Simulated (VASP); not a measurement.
**B2F: single point with PBE**

Crystal: B2F.

```
B F
1.0
     0.00000    2.46143    2.46143
     2.46143    0.00000    2.46143
     2.46143    2.46143    0.00000
B F
2 1
Cartesian
  2.4614 2.4614 2.4614
  3.6921 3.6921 3.6921
  1.2307 1.2307 1.2307
```

The cell was generated, and may not be a known phase.

```
Program             : VASP 6.6.1
Task                : single point
Functional          : PBE
Potentials or basis : VASP PAW PBE potentials, release 64 (B, F)
Cutoff              : 600 eV
k mesh              : 6 × 6 × 6
Occupations         : gaussian, width 0.1 eV
Spin                : collinear spin
Starting moments    : [0.0, 0.0, 1.0] μB
```

```yaml
Pressure: -0.5 GPa
Net_moment: 0.00 μB per cell
Valence_electrons_inside_the_program's_atomic_spheres: B 1.44, 1.47; F 6.00
```

Levels at points of the mesh, in eV from the Fermi level:
Spin up:
| k point | band 3 | band 4 | band 5 | band 6 | band 7 | band 8 | band 9 | band 10 |
| --- | --- | --- | --- | --- | --- | --- | --- | --- |
| (0.00, 0.00, 0.00) | -5.19 | -5.19 | -5.19 | 1.12 | 1.12 | 1.12 | 5.21 | 5.21 |
| (0.50, 0.00, 0.00) | -5.44 | -5.44 | -4.48 | -1.90 | 0.07 | 0.07 | 5.23 | 7.20 |
| (0.50, 0.50, 0.00) | -6.45 | -6.45 | -5.70 | -1.23 | 0.93 | 0.93 | 3.93 | 6.79 |
Spin down:
| k point | band 2 | band 3 | band 4 | band 5 | band 6 | band 7 | band 8 | band 9 | band 10 | band 11 |
| --- | --- | --- | --- | --- | --- | --- | --- | --- | --- | --- |
| (0.00, 0.00, 0.00) | -8.82 | -5.19 | -5.19 | -5.19 | 1.12 | 1.12 | 1.12 | 5.21 | 5.21 | 5.21 |
| (0.50, 0.00, 0.00) | -9.65 | -5.44 | -5.44 | -4.48 | -1.90 | 0.07 | 0.07 | 5.23 | 7.20 | 7.20 |
| (0.50, 0.50, 0.00) | -8.69 | -6.45 | -6.45 | -5.70 | -1.23 | 0.93 | 0.93 | 3.93 | 6.79 | 9.69 |

Wall time 23 s on 1 thread of Intel Xeon 8481C, on a shared host, peak memory 0.17 GiB.

Caveat: the k points lie up to 0.37 Å⁻¹ apart.
